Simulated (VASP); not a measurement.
Here is a VASP 6.6.1 calculation.

INCAR

```
PREC = Accurate
ENCUT = 500
EDIFF = 1E-6
ISMEAR = 0
SIGMA = 0.01
LREAL = False
LASPH = True
NELM = 120
ALGO = Normal
ISIF = 2
LWAVE = False
LCHARG = True
GGA = PE
LELF = True
LVHAR = True
NBANDS = 20
GGA_COMPAT = False
```

File KPOINTS:

```
regular mesh
0
Gamma
  6 6 6
```

File POSCAR:

```
MoS2
1.0
    1.5875903429      0.9165957119      6.1939280739
   -1.5875903429      0.9165957119      6.1939280739
    0.0000000000     -1.8331914237      6.1939280739
Mo S
1 2
Direct
    0.0000965174      0.0000965174      0.0000965174
    0.2497906778      0.2497906778      0.2497906778
    0.4171128049      0.4171128049      0.4171128049
```

Potentials or basis: VASP PAW PBE potentials, release 64 (Mo_sv, S).

Run with:

```sh
$ cat potpaw_PBE.64/Mo_sv/POTCAR potpaw_PBE.64/S/POTCAR > POTCAR
$ mpirun -np 1 vasp_std > vasp.out
```

Predict the pressure.

2.3 GPa.

What does it give for the band gap on the k mesh?

0.97 eV (least direct gap 1.69 eV).

Stress tensor (GPa, compression positive):
```
1.81 0.00 0.00
0.00 1.81 0.00
0.00 0.00 3.17
```

A k mesh can miss the band edges. PBE gaps usually lie below the measured ones, often by a third to a half.

Timing: the PBE single point behind this (3 atoms in its input) took 56 s of wall time on one MPI rank of Intel Xeon 8481C. The host was shared, so the time is rough.
